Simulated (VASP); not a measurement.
# AlNi (Cmmm) in VASP: single point with PBEsol

Aim: the single point of AlNi with PBEsol.

All numbers are computed with VASP 6.6.1; they aren't measurements. Logs are shortened: lines on timing, memory, paths and dates and some standing lists are left out, and cuts for length are marked.

### 1 The cell of the first run

It takes space group Cmmm (No. 65, orthorhombic). The conventional cell has a = 3.877 Å, b = 3.906 Å, c = 3.099 Å, α = 90.00°, β = 90.00°, γ = 90.00°. Al (site symmetry mmm) has 8 Ni at 2.48 to 2.49 Å and 6 Al at 2.75 to 3.10 Å within 3.3 Å. Ni (site symmetry mmm) has 8 Al at 2.48 to 2.49 Å and 6 Ni at 2.75 to 3.10 Å within 3.3 Å.

### 2 Single point, PBEsol, collinear spin, ferromagnetic start

Input file INCAR:

```
SYSTEM = AlNi
PREC = Accurate
ENCUT = 600
EDIFF = 1E-6
ISMEAR = -1
SIGMA = 0.3
LREAL = .False.
LASPH = .True.
NELM = 200
ALGO = Normal
ISIF = 2
LWAVE = .False.
LCHARG = .False.
ISPIN = 2
MAGMOM = 0 2
LORBIT = 11
LMAXMIX = 4
GGA = PS
NBANDS = 18
GGA_COMPAT = .False.
```

Input file KPOINTS:

```
Automatic mesh
0
Gamma
  5 5 4
  0 0 0.5
```

Input file POSCAR:

```
AlNi
1.0
    1.9386900000     -1.9531900000      0.0000000000
    1.9386900000      1.9531900000      0.0000000000
    0.0000000000      0.0000000000      3.0994300000
Al Ni
1 1
Direct
    0.0000000000      0.0000000000      0.0000000000
    0.5000000000      0.5000000000      0.5000000000
```

Potentials or basis: VASP PAW PBE potentials, release 64 (Al, Ni).

Launch:

```
> cat potpaw_PBE.64/Al/POTCAR potpaw_PBE.64/Ni/POTCAR > POTCAR
> mpirun -np 1 vasp_std > vasp.out
```

OUTCAR:

```text
SYSTEM = AlNi
   PREC = Accurate
   ENCUT = 600
   EDIFF = 1E-6
   ISMEAR = -1
   LREAL = .False.
   LASPH = .True.
   NELM = 200
   ISIF = 2
   ISPIN = 2
   LORBIT = 11
   GGA = PS

 ion  position               nearest neighbor table
   1  0.000  0.000  0.000-   2 2.48   2 2.48   2 2.48   2 2.48   2 2.49   2 2.49   2 2.49   2 2.49

   2  0.500  0.500  0.500-   1 2.48   1 2.48   1 2.48   1 2.48   1 2.49   1 2.49   1 2.49   1 2.49

  LATTYP: Found a base centered orthorhombic cell.
 ALAT       =     3.8773800000
 B/A-ratio  =     1.0074792772
 C/A-ratio  =     0.7993619403

  Lattice vectors:

 A1 = (   1.9386900000,  -1.9531900000,   0.0000000000)
 A2 = (   1.9386900000,   1.9531900000,   0.0000000000)
 A3 = (   0.0000000000,   0.0000000000,   3.0994300000)

Analysis of symmetry for initial positions (statically):
=====================================================================
 Subroutine PRICEL returns:
 Original cell was already a primitive cell.

 Routine SETGRP: Setting up the symmetry group for a
 base centered orthorhombic supercell.

 Subroutine GETGRP returns: Found  8 space group operations
 (whereof  8 operations were pure point group operations)
 out of a pool of  8 trial point group operations.

The static configuration has the point symmetry D_2h.

Analysis of symmetry for dynamics (positions and initial velocities):
=====================================================================
 Subroutine PRICEL returns:
 Original cell was already a primitive cell.

 Routine SETGRP: Setting up the symmetry group for a
 base centered orthorhombic supercell.

 Subroutine GETGRP returns: Found  8 space group operations
 (whereof  8 operations were pure point group operations)
 out of a pool of  8 trial point group operations.

The dynamic configuration has the point symmetry D_2h.

Analysis of structural, dynamic, and magnetic symmetry:
=====================================================================
 Subroutine PRICEL returns:
 Original cell was already a primitive cell.

 Routine SETGRP: Setting up the symmetry group for a
 base centered orthorhombic supercell.

 Subroutine GETGRP returns: Found  8 space group operations
 (whereof  8 operations were pure point group operations)
 out of a pool of  8 trial point group operations.

The overall configuration has the point symmetry D_2h.

 Subroutine INISYM returns: Found  8 space group operations
 (whereof  8 operations are pure point group operations),
 and found     1 'primitive' translations

----------------------------------------------------------------------------------------

                                     Primitive cell

  volume of cell :      23.4728

  direct lattice vectors                    reciprocal lattice vectors
     1.938690000 -1.953190000  0.000000000     0.257906112 -0.255991481  0.000000000
     1.938690000  1.953190000  0.000000000     0.257906112  0.255991481  0.000000000
     0.000000000  0.000000000  3.099430000     0.000000000  0.000000000  0.322639969

  length of vectors
     2.751993839  2.751993839  3.099430000     0.363382994  0.363382994  0.322639969

  position of ions in fractional coordinates (direct lattice)
     0.000000000  0.000000000  0.000000000
     0.500000000  0.500000000  0.500000000

  ion indices of the primitive-cell ions
   primitive index   ion index
                 1           1
                 2           2

----------------------------------------------------------------------------------------

 KPOINTS: Automatic mesh

Automatic generation of k-mesh.
 Grid dimensions read from file:
 generate k-points for:    5    5    4

 Generating k-lattice:

  Cartesian coordinates                     Fractional coordinates (reciprocal lattice)
     0.051581222 -0.051198296  0.000000000     0.200000000 -0.000000000  0.000000000
     0.051581222  0.051198296  0.000000000    -0.000000000  0.200000000  0.000000000
     0.000000000  0.000000000  0.080659992     0.000000000  0.000000000  0.250000000

  Length of vectors
     0.072676599  0.072676599  0.080659992

  Shift w.r.t. Gamma in fractional coordinates (k-lattice)
     0.000000000  0.000000000  0.500000000

 Subroutine IBZKPT returns following result:
 ===========================================

 Found     18 irreducible k-points:

 Following reciprocal coordinates:
            Coordinates               Weight
  0.000000  0.000000  0.125000      2.000000
  0.200000 -0.000000  0.125000      8.000000
  0.400000 -0.000000  0.125000      8.000000
  0.200000  0.200000  0.125000      4.000000
  0.400000  0.200000  0.125000      8.000000
 -0.400000  0.200000  0.125000      8.000000
[... 10 lines left out ...]
  0.400000  0.400000  0.375000      4.000000
 -0.400000  0.400000  0.375000      4.000000
   k-points           NKPTS =     18   k-points in BZ     NKDIM =     18   number of bands    NBANDS=     18
   number of dos      NEDOS =    301   number of ions     NIONS =      2
   total plane-waves  NPLWV =  16128
   dimension x,y,z NGX =    24 NGY =   24 NGZ =   28
   dimension x,y,z NGXF=    48 NGYF=   48 NGZF=   56
   ions per type =               1   1
   NGX,Y,Z   is equivalent  to a cutoff of  14.50, 14.50, 15.02 a.u.
   NGXF,Y,Z  is equivalent  to a cutoff of  29.00, 29.00, 30.04 a.u.
 SYSTEM =  AlNi
   PREC   = accura    normal or accurate (medium, high low for compatibility)
   ISTART =      0    job   : 0-new  1-cont  2-samecut
   ICHARG =      2    charge: 1-file 2-atom 10-const
   ISPIN  =      2    spin polarized calculation?
   LNONCOLLINEAR =      F non collinear calculations
   LSORBIT =      F    spin-orbit coupling
   LASPH  =      T    aspherical Exc in radial PAW
   ENCUT  =  600.0 eV  44.10 Ry    6.64 a.u.   5.50  5.50  6.19*2*pi/ulx,y,z
   NELM   =    200;   NELMIN=  2; NELMDL= -5     # of ELM steps
   EDIFF  = 0.1E-05   stopping-criterion for ELM
   LREAL  =      F    real-space projection
   EDIFFG = 0.1E-04   stopping-criterion for IOM
   NSW    =      0    number of steps for IOM
   IBRION =     -1    ionic relax: 0-MD 1-quasi-New 2-CG
   NFREE  =      0    steps in history (QN), initial steepest desc. (CG)
   ISIF   =      2    stress and relaxation
   ISYM   =      2    0-nonsym 1-usesym 2-fastsym
   POTIM  = 0.5000    time-step for ionic-motion
   TEBEG  =    0.0;   TEEND  =   0.0 temperature during run
   PSTRESS=    0.0 pullay stress
   NELECT =      13.0000    total number of electrons
   NUPDOWN=      -1.0000    fix difference up-down
   EMIN   =  10.00;   EMAX   =-10.00  energy-range for DOS
   EFERMI =   0.00;   METHOD = LEGACY
   ISMEAR =    -1;   SIGMA  =   0.30  broadening in eV -4-tet -1-fermi 0-gaus
   EFERMI_NEDOS =   21; number of points for ismear=-14 and -15
   IALGO  =     38    algorithm
   IMIX   =      4    mixing-type and parameters
     AMIX     =   0.40;   BMIX     =  1.00
     AMIX_MAG =   1.60;   BMIX_MAG =  1.00
  volume/ion in A,a.u.               =      11.74        79.20
  Fermi-wavevector in a.u.,A,eV,Ry     =   1.344418  2.540582 24.591991  1.807460
  Thomas-Fermi vector in A             =   2.472413
   LORBIT       =     11    0 simple, 1 ext, 2 COOP (PROOUT), +10 PAW based schemes
   GGA     = PS    functional components
   LHFCALC =     F    Hartree Fock is set to
   AEXX    =    0.0000 exact exchange contribution
   IVDW    =     0    specifies the selected vdW correction
   LEPSILON=     F    determine dielectric tensor
   LRPA    =     F    only Hartree local field effects (RPA)
 spin polarized calculation
  energy-cutoff  :      600.00
  volume of cell :       23.47
 maximum number of plane-waves:       793
 NGX is ok and might be reduce to    24

 number of electron      13.0000001 magnetization       0.0000575

 number of electron      13.0000001 magnetization      -0.0001378

 Free energy of the ion-electron system (eV)
  ---------------------------------------------------
  ext. energy  EPLUGINS =         0.00000000
  ---------------------------------------------------
  free energy    TOTEN  =       -11.68537186 eV

  energy without entropy =      -11.40748592  energy(sigma->0) =      -11.54642889

 E-fermi :  10.1043     XC(G=0): -12.2606

 val. band max:       10.0849247553   @ k =  -0.4000   0.2000   0.3750
 cond. band min:      11.6009463496   @ k =   0.0000   0.0000   0.1250
 fundamental gap:      1.5160215943
 Fermi energy:        10.1043306407

 spin component 1

 k-point     1 :       0.0000    0.0000    0.1250
  band No.  band energies     occupation
      1      -0.8845      1.00000
      2       6.5300      0.99999
      3       6.8165      0.99998
      4       8.3290      0.99732
      5       8.3491      0.99713
      6       8.7026      0.99074
[... 10 lines left out ...]
     17      33.1714      0.00000
     18      35.7564      0.00000

 k-point     2 :       0.2000   -0.0000    0.1250
  band No.  band energies     occupation
      1      -0.0923      1.00000
      2       6.7535      0.99999
      3       6.8231      0.99998
      4       7.8511      0.99945
      5       8.3789      0.99683
      6       8.4422      0.99609
[... 10 lines left out ...]
     17      31.1263      0.00000
     18      34.2296      0.00000

 k-point     3 :       0.4000   -0.0000    0.1250
  band No.  band energies     occupation
      1       2.1622      1.00000
      2       5.2523      1.00000
      3       7.1662      0.99994
      4       7.4098      0.99987
      5       8.0533      0.99893
      6       8.4588      0.99587
[... 286 lines left out ...]
 k-point    17 :       0.4000    0.4000    0.3750
  band No.  band energies     occupation
      1       5.3236      1.00000
      2       6.1518      1.00000
      3       6.2195      1.00000
      4       8.4002      0.99660
      5       8.7021      0.99075
      6       9.3762      0.91888
[... 10 lines left out ...]
     17      37.1862      0.00000
     18      41.5030      0.00000

 k-point    18 :      -0.4000    0.4000    0.3750
  band No.  band energies     occupation
      1       5.2906      1.00000
      2       6.1424      1.00000
      3       6.2452      1.00000
      4       8.4013      0.99659
      5       8.7178      0.99026
      6       9.3239      0.93095
[... 10 lines left out ...]
     17      37.0507      0.00000
     18      41.5212      0.00000
 Fermi energy:        10.1043306407

 spin component 2

 k-point     1 :       0.0000    0.0000    0.1250
  band No.  band energies     occupation
      1      -0.8845      1.00000
      2       6.5300      0.99999
      3       6.8164      0.99998
      4       8.3291      0.99732
      5       8.3492      0.99713
      6       8.7026      0.99074
[... 10 lines left out ...]
     17      33.1714      0.00000
     18      35.7599      0.00000

 k-point     2 :       0.2000   -0.0000    0.1250
  band No.  band energies     occupation
      1      -0.0923      1.00000
      2       6.7535      0.99999
      3       6.8230      0.99998
      4       7.8511      0.99945
      5       8.3790      0.99683
      6       8.4422      0.99609
[... 10 lines left out ...]
     17      31.1263      0.00000
     18      34.2296      0.00000

 k-point     3 :       0.4000   -0.0000    0.1250
  band No.  band energies     occupation
      1       2.1622      1.00000
      2       5.2523      1.00000
      3       7.1662      0.99994
      4       7.4098      0.99987
      5       8.0534      0.99893
      6       8.4588      0.99587
[... 286 lines left out ...]
 k-point    17 :       0.4000    0.4000    0.3750
  band No.  band energies     occupation
      1       5.3236      1.00000
      2       6.1519      1.00000
      3       6.2195      1.00000
      4       8.4001      0.99660
      5       8.7020      0.99075
      6       9.3762      0.91888
[... 10 lines left out ...]
     17      37.1862      0.00000
     18      41.5030      0.00000

 k-point    18 :      -0.4000    0.4000    0.3750
  band No.  band energies     occupation
      1       5.2906      1.00000
      2       6.1424      1.00000
      3       6.2453      1.00000
      4       8.4013      0.99659
      5       8.7177      0.99026
      6       9.3239      0.93095
[... 10 lines left out ...]
     17      37.0507      0.00000
     18      41.5211      0.00000

------------------------ aborting loop because EDIFF is reached ----------------------------------------

  FORCE on cell =-STRESS in cart. coord.  units (eV):
  Direction    XX          YY          ZZ          XY          YZ          ZX
  --------------------------------------------------------------------------------------
  -------------------------------------------------------------------------------------
  Total        0.6466422      0.3989331     -0.4155000     -0.0000000      0.0000000      0.0000000
  in kB       44.1377247     27.2298950    -28.3607017     -0.0000000      0.0000000      0.0000000
  external PRESSURE =      14.3356394 kB  Pullay stress =       0.0000000 kB

 VOLUME and BASIS-vectors are now :
 -----------------------------------------------------------------------------
  energy-cutoff  :      600.00
  volume of cell :       23.47
      direct lattice vectors                 reciprocal lattice vectors
     1.938690000 -1.953190000  0.000000000     0.257906112 -0.255991481  0.000000000
     1.938690000  1.953190000  0.000000000     0.257906112  0.255991481  0.000000000
     0.000000000  0.000000000  3.099430000     0.000000000  0.000000000  0.322639969

 POSITION                                       TOTAL-FORCE (eV/Angst)
 -----------------------------------------------------------------------------------
      0.00000      0.00000      0.00000         0.000000      0.000000      0.000000
      1.93869      0.00000      1.54971        -0.000000      0.000000      0.000000
 -----------------------------------------------------------------------------------
    total drift:                                0.000000     -0.000000     -0.000000

  FREE ENERGIE OF THE ION-ELECTRON SYSTEM (eV)
  ---------------------------------------------------
  free  energy   TOTEN  =       -11.6853718594 eV

  energy  without entropy=      -11.4074859239  energy(sigma->0) =      -11.54642889

 total charge

# of ion       s       p       d       tot
------------------------------------------
    1        0.386   0.426   0.000   0.813
    2        0.490   0.548   8.457   9.495
--------------------------------------------------
tot          0.877   0.974   8.457  10.308

 magnetization (x)

# of ion       s       p       d       tot
------------------------------------------
    1       -0.000  -0.000   0.000  -0.000
    2        0.000   0.000  -0.000  -0.000
--------------------------------------------------
tot         -0.000   0.000  -0.000  -0.000
```

Run time: 17 s. Hardware: 1 thread of Intel Xeon 8481C, shared host; peak memory 0.16 GiB.

Results:

```
Free energy                                           : -11.6854 eV
Pressure                                              : 1.4 GPa
Net moment                                            : 0.00 μB per cell
Valence electrons inside the program's atomic spheres : Al 0.81; Ni 9.49
```

Caveat: the k points lie up to 0.51 Å⁻¹ apart; so wide a smearing shifts energies and pressures; the moments typed at the start vanished in this run; the PAW data sets were made with another functional, which shifts forces and pressure a little.
